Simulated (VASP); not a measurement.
CoO:

```
CELL_PARAMETERS angstrom
1.54534 0.89220 2.29850
-1.54534 0.89220 2.29850
0.00000 -1.78441 2.29850
ATOMIC_POSITIONS crystal
Co 0.00000 0.00000 0.00000
O 0.50000 0.50000 0.50000
```

- Program: VASP 6.6.1
- Task: relaxation of cell and atoms
- Functional: PBEsol
- Potentials or basis: VASP PAW PBE potentials, release 64 (Co, O)
- Cutoff: 600 eV
- k mesh: 18 × 18 × 18
- Occupations: gaussian, width 0.1 eV
- Spin: collinear spin, ferromagnetic start
- Starting moments: [2.7, 0.34] μB

At the start: pressure -10.0 GPa; volume 9.51 Å³/atom.

Where does the relaxation end?

Over 7 steps the energy falls by 19.3 meV/atom and the volume is 8.90 Å³/atom (-6.4 %); space group R-3m (No. 166, to 0.1 Å) before and after; moment 2.65 μB per cell.

Step by step:
| step | energy change (eV) | largest force (eV/Å) | pressure (GPa) | volume (Å³) |
| --- | --- | --- | --- | --- |
| 1 | 0.0000 | 0.0000 | -9.97 | 19.01 |
| 2 | -0.0312 | 0.0000 | 4.38 | 17.43 |
| 3 | -0.0371 | 0.0000 | -0.02 | 17.86 |
| 4 | -0.0375 | 0.0000 | -0.04 | 17.86 |
| 5 | -0.0384 | 0.0000 | 0.09 | 17.83 |
| 6 | -0.0380 | 0.0000 | 0.01 | 17.76 |
| 7 | -0.0386 | 0.0000 | 0.00 | 17.80 |

Final structure:
```
CELL_PARAMETERS angstrom
1.52327 0.87946 2.21487
-1.52327 0.87946 2.21487
0.00000 -1.75892 2.21487
ATOMIC_POSITIONS crystal
Co 0.00000 0.00000 0.00000
O 0.50000 0.50000 0.50000
```

Caveat: the PAW data sets were made with another functional, which shifts forces and pressure a little; a cell with one magnetic atom can't hold antiferromagnetic order, which such compounds often take.

Run time: the PBEsol cell relaxation behind this (2 atoms in its input) took 13 min of wall time on 4 MPI ranks of virtual AMD Turin. Launch command: `mpirun -np 4 vasp_std > vasp.out`. The host was shared with other jobs, which can slow a run.
